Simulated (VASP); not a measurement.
## RbIBr3: single point with PBE

Crystal: RbIBr3.

```xyz
10
Lattice="0.0000 7.5416 0.0000 3.2981 -3.7708 5.7241 5.5732 3.7708 -5.7241" Properties=species:S:1:pos:R:3 pbc="T T T"
Br    4.1721    3.8293   -2.7737
Br    4.5628    3.5327    2.5719
Br    1.6433    2.0741    0.5022
Br    6.9676    1.8752   -0.6208
Br    7.1383    5.6956   -0.4667
Br    1.8733    5.6637    0.6571
I     0.0523    0.0717   -0.0566
I     4.4660    3.8724   -0.1380
Rb    5.1703    7.4917   -2.4564
Rb    3.8643   -0.0086    2.8176
```

```json
{
 "Program": "VASP 6.6.1",
 "Task": "single point",
 "Functional": "PBE",
 "Potentials or basis": "VASP PAW PBE potentials, release 64 (Br, I, Rb_sv)",
 "Cutoff": "400 eV",
 "k mesh": "3 × 3 × 2",
 "Occupations": "gaussian, width 0.1 eV",
 "Spin": "no spin polarisation"
}
```

| Quantity | Value |
| --- | --- |
| Pressure | 2.6 GPa |
| Largest force | 0.598 eV/Å |
| Band gap on the k mesh | 0.97 eV |

Forces on the atoms (eV/Å):
```
Br  -0.166  0.145 -0.172
Br   0.332  0.181 -0.124
Br   0.401  0.373  0.146
Br   0.185  0.204  0.138
Br  -0.048 -0.362 -0.087
Br  -0.168  0.264 -0.030
I   -0.145 -0.275  0.133
I   -0.040 -0.470  0.324
Rb  -0.349 -0.087 -0.478
Rb  -0.002  0.027  0.149
```

Stress tensor (GPa, compression positive):
```
2.98 0.63 0.19
0.63 2.47 0.35
0.19 0.35 2.35
```

Levels at points of the mesh, in eV from the valence-band top:
| k point | band 35 | band 36 | band 37 | band 38 | band 39 | band 40 |
| --- | --- | --- | --- | --- | --- | --- |
| (0.00, 0.00, 0.00) | -1.34 | -0.84 | -0.49 | 1.63 | 2.08 | 2.22 |
| (0.00, 0.00, 0.50) | -0.59 | -0.31 | 0.00 | 0.97 | 1.55 | 1.75 |

Run time: 2.1 min on 1 thread of Intel Xeon 8481C, on a shared host, peak memory 0.42 GiB.

Caveat: spin-orbit coupling is left out, which moves the levels of the heavy elements. A k mesh can miss the band edges.
